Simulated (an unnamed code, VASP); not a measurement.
# One calculation of ReP, two programs

```
Re P
1.0
     0.00000    2.44585    2.44585
     2.44585    0.00000    2.44585
     2.44585    2.44585    0.00000
Re P
1 1
Cartesian
  2.4459 2.4459 2.4459
  0.0000 0.0000 0.0000
```

Alike in both runs: task single point; functional r2SCAN; k mesh 12 × 12 × 12; occupations gaussian, width 0.05 eV; no spin polarisation.

|  | VASP | unnamed code |
| --- | --- | --- |
| version | VASP 6.6.1 | unnamed code |
| potentials or method | VASP PAW PBE potentials, release 64 (Re, P) | scalar-relativistic, plane waves, PAW |
| plane-wave cutoff (eV) | 520 | 500 |
| valence electrons in the cell | 12 | 20 |

The unnamed code gave:

| Quantity | Value |
| --- | --- |
| pressure (GPa) | 0.0 |

Task: Estimate VASP's values.

Result: Pressure (GPa): 1.1.

VASP's potentials were made for PBE, not for r2SCAN. VASP's potentials hold 12 valence electrons a cell and the unnamed code's 20, so a difference there can come from the potentials and not from the codes.

Spin-orbit coupling is off throughout.

Run times:

- unnamed code: 2.9 s of wall time on 2 threads of an Arm Neoverse V1, started by `dft run input.yaml --threads 2 --pin off --max-ram 2662MiB --backend cpu --events-out ev --progress --plain --runs-dir out`.

Each run was timed once on a host shared with other jobs, which can slow it. A run may also have computed things that aren't shown. The unnamed code was a development build. These times show the scale of the cost.
